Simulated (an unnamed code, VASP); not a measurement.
One calculation of Zn16O17, two programs

Contents of POSCAR:

```
Zn16O17
1.0
    6.5598299800      0.0000000000      0.0000000000
   -3.2799149900      5.6809794100      0.0000000000
    0.0000000000      0.0000000000     10.5880969600
Zn O
16 17
Direct
    0.3355872000      0.1882709100      0.2512975600
    0.1630988500      0.3369669700      0.0007867000
    0.3283846500      0.1706322900      0.7484898500
    0.1543747100      0.3271961200      0.5005951400
    0.3452126300      0.6614131500      0.2631932000
    0.1626953400      0.8354439300     -0.0207569200
    0.3269651400      0.6635082500      0.7446724000
    0.1603445300      0.8357574800      0.5021548200
    0.8299582500      0.1748029600      0.2455198800
    0.6604427700      0.3363809700      0.0007701900
    0.8272625600      0.1678519500      0.7553443600
    0.6582633000      0.3269924200      0.5009329100
    0.7986686800      0.6595535500      0.2628959900
    0.6594533600      0.8299860600     -0.0026524700
    0.8242655700      0.6636461100      0.7453290100
    0.6642333000      0.8421500400      0.5042874200
    0.3256616800      0.1655872100      0.4362284400
    0.1660159000      0.3513738700      0.1880651100
    0.3311217400      0.1755711800      0.9336202400
    0.1555906300      0.3292521600      0.6854879700
    0.3277013500      0.6660185500      0.4463395900
    0.3022007200      0.8815324800      0.1643424600
    0.3286003300      0.6628763300      0.9286653400
    0.1613497800      0.8353584400      0.6877912800
    0.8262841600      0.1670335400      0.4328078200
    0.6682055200      0.3493002600      0.1882182600
    0.8275236700      0.1682744700      0.9417774100
    0.6601368700      0.3294637500      0.6859545100
    0.8235628300      0.6653024900      0.4461493700
    0.6642819400      0.8448300000      0.1839644800
    0.8244438300      0.6632947800      0.9296190500
    0.6628191800      0.8375370500      0.6886292000
    0.0628387100     -0.1151725900      0.1665087100
```

The input INCAR.step1:

```
SYSTEM = Zn16O17
  PREC = Accurate
  ENCUT = 520
  EDIFF = 1E-5
  ISMEAR = -1
  SIGMA = 0.01
  LREAL = Auto
  LASPH = .TRUE.
  NELM = 120
  ALGO = Normal
  ISIF = 2
  LWAVE = .TRUE.
  GGA = PE
  NBANDS = 169
  GGA_COMPAT = .FALSE.
```

File INCAR.step2:

```
SYSTEM = Zn16O17
  PREC = Accurate
  ENCUT = 520
  EDIFF = 1E-6
  ISMEAR = -1
  SIGMA = 0.01
  LREAL = Auto
  LASPH = .TRUE.
  NELM = 120
  ALGO = Normal
  ISIF = 2
  LWAVE = .FALSE.
  LCHARG = .TRUE.
  GGA = PE
  LHFCALC = .TRUE.
  AEXX = 0.25
  PRECFOCK = Fast
  LELF = .TRUE.
  LVHAR = .TRUE.
  ISTART = 1
  NBANDS = 169
  GGA_COMPAT = .FALSE.
```

The input KPOINTS:

```
Automatic mesh
0
G
  1 1 1
  0 0 0
```

Input for the unnamed code:

```yaml
crystal:
  lattice:
    - [6.55982998, 0.0, 0.0]
    - [-3.27991499, 5.68097941, 0.0]
    - [0.0, 0.0, 10.58809696]
  atoms:
    - { symbol: Zn, position: [0.3355872, 0.18827091, 0.25129756] }
    - { symbol: Zn, position: [0.16309885, 0.33696697, 0.0007867] }
    - { symbol: O, position: [0.32566168, 0.16558721, 0.43622844] }
    - { symbol: O, position: [0.1660159, 0.35137387, 0.18806511] }
    - { symbol: Zn, position: [0.32838465, 0.17063229, 0.74848985] }
    - { symbol: Zn, position: [0.15437471, 0.32719612, 0.50059514] }
    - { symbol: O, position: [0.33112174, 0.17557118, 0.93362024] }
    - { symbol: O, position: [0.15559063, 0.32925216, 0.68548797] }
    - { symbol: Zn, position: [0.34521263, 0.66141315, 0.2631932] }
    - { symbol: Zn, position: [0.16269534, 0.83544393, -0.02075692] }
    - { symbol: O, position: [0.32770135, 0.66601855, 0.44633959] }
    - { symbol: O, position: [0.30220072, 0.88153248, 0.16434246] }
    - { symbol: Zn, position: [0.32696514, 0.66350825, 0.7446724] }
    - { symbol: Zn, position: [0.16034453, 0.83575748, 0.50215482] }
    - { symbol: O, position: [0.32860033, 0.66287633, 0.92866534] }
    - { symbol: O, position: [0.16134978, 0.83535844, 0.68779128] }
    - { symbol: Zn, position: [0.82995825, 0.17480296, 0.24551988] }
    - { symbol: Zn, position: [0.66044277, 0.33638097, 0.00077019] }
    - { symbol: O, position: [0.82628416, 0.16703354, 0.43280782] }
    - { symbol: O, position: [0.66820552, 0.34930026, 0.18821826] }
    - { symbol: Zn, position: [0.82726256, 0.16785195, 0.75534436] }
    - { symbol: Zn, position: [0.6582633, 0.32699242, 0.50093291] }
    - { symbol: O, position: [0.82752367, 0.16827447, 0.94177741] }
    - { symbol: O, position: [0.66013687, 0.32946375, 0.68595451] }
    - { symbol: Zn, position: [0.79866868, 0.65955355, 0.26289599] }
    - { symbol: Zn, position: [0.65945336, 0.82998606, -0.00265247] }
    - { symbol: O, position: [0.82356283, 0.66530249, 0.44614937] }
    - { symbol: O, position: [0.66428194, 0.84483, 0.18396448] }
    - { symbol: Zn, position: [0.82426557, 0.66364611, 0.74532901] }
    - { symbol: Zn, position: [0.6642333, 0.84215004, 0.50428742] }
    - { symbol: O, position: [0.82444383, 0.66329478, 0.92961905] }
    - { symbol: O, position: [0.66281918, 0.83753705, 0.6886292] }
    - { symbol: O, position: [0.06283871, -0.11517259, 0.16650871] }
basis:
  ecutwfc: 420
  xc_grid: 2
hamiltonian:
  xc: pbe0
  pseudopotentials: { kind: paw, paw: { folder: soft_1 } }
kpoints:
  mp_grid: { grid: [1, 1, 1] }
scf:
  occupations: { method: fermi_dirac, width: 0.01 }
  max_iter: 100
output:
  forces: true
  eigenvalues: true
checkpoint:
  write: "../q0.start.pbe0.run"
  compress: false
  write_wavefunctions: false
  write_every: 100000
```

Alike in both runs: task single point; functional PBE0; k mesh 1 × 1 × 1; occupations fermi-dirac, width 0.01 eV; no spin polarisation.

```csv
,VASP,unnamed code
version,VASP 6.6.1,unnamed code
potentials or method,"VASP PAW PBE potentials, release 64 (Zn, O), cutoff 520 eV",plane-wave PAW DFT
valence electrons in the cell,294,294
```

|  | VASP | unnamed code | unnamed code less VASP |
| --- | --- | --- | --- |
| gap on the k mesh at the Fermi level (eV) | 3.38 | 3.38 | -0.005 |
| rms of the force components (eV/Å) | 0.139 | 0.168 | +0.0286 |

With one functional, cell and mesh, what is left measures potentials, basis and numerics.

Run times:

- unnamed code: 13 s of wall time on 8 threads of an Intel Xeon 6975P-C (Granite Rapids), started by `dft run input.yaml --threads 8 --pin off --max-ram 18841MiB --backend cpu --events-out ev --progress --plain --runs-dir out`.

Each run was timed once on a host shared with other jobs, which can slow it. A time includes anything else that the run computed. The unnamed code was a development build.
